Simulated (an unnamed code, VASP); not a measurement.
# Two plane-wave programs on C

Contents of INCAR:

```
ALGO = Normal ; EDIFF = 1E-6
ENCUT = 910 ; GGA_COMPAT = F
ISIF = 2 ; ISMEAR = 0
LASPH = T ; LCHARG = F
LREAL = F ; LWAVE = F
NBANDS = 11 ; NELM = 120
PREC = Accurate ; SIGMA = 0.05
```

File KPOINTS:

```
k-points
0
Gamma
  12 12 12
```

POSCAR

```
C
1.0
    0.0000000000      1.8671620936      1.6550524798
    1.8671620936      0.0000000000      1.6550524798
    1.8671620936      1.8671620936      0.0000000000
C
2
Direct
    0.5000000000      0.5000000000      0.5000000000
    0.7500000000      0.7500000000      0.7500000000
```

Input for the unnamed code:

```yaml
crystal:
  lattice:
    - [0.0, 1.8671620936, 1.6550524798]
    - [1.8671620936, 0.0, 1.6550524798]
    - [1.8671620936, 1.8671620936, 0.0]
  atoms:
    - { symbol: C, position: [0.5, 0.5, 0.5] }
    - { symbol: C, position: [0.75, 0.75, 0.75] }
basis:
  ecutwfc: 520.0
kpoints:
  mp_grid: { grid: [12, 12, 12] }
hamiltonian:
  xc: lda
  pseudopotentials: { kind: paw, paw: { folder: soft_1 } }
scf:
  occupations: { method: gaussian, width: 0.05 }
output:
  forces: true
  stress: true
  eigenvalues: true
```

Alike in both runs: task single point; functional LDA; k mesh 12 × 12 × 12; occupations gaussian, width 0.05 eV; no spin polarisation.

```csv
,VASP,unnamed code
version,VASP 6.6.1,unnamed code
potentials or method,"VASP PAW LDA potentials, release 64 (C_h), cutoff 910 eV","scalar-relativistic, plane waves, PAW"
valence electrons in the cell,8,8
```

VASP gave:

| Quantity | Value |
| --- | --- |
| gap on the k mesh at the Fermi level (eV) | 1.22 |
| least direct gap on the mesh (eV) | 3.62 |

Problem. Which values does the unnamed code return?

Solution. gap on the k mesh at the Fermi level (eV): 1.23; least direct gap on the mesh (eV): 3.62.

LDA's correlation is that of Perdew and Zunger in VASP and of Perdew and Wang (1992) in the unnamed code.

Noted on VASP's run: the cutoff is short for stress, so the pressure is rough.

Run times:

- unnamed code: 1.2 s of wall time on 1 thread of an Arm Neoverse V2, started by `dft run input.yaml --threads 1 --pin off --max-ram 2048MiB --backend cpu --events-out ev --progress --plain --runs-dir out`.

Each time is that of a single run on a host shared with other jobs, which can slow it. A time includes anything else that the run computed. The unnamed code was a development build.
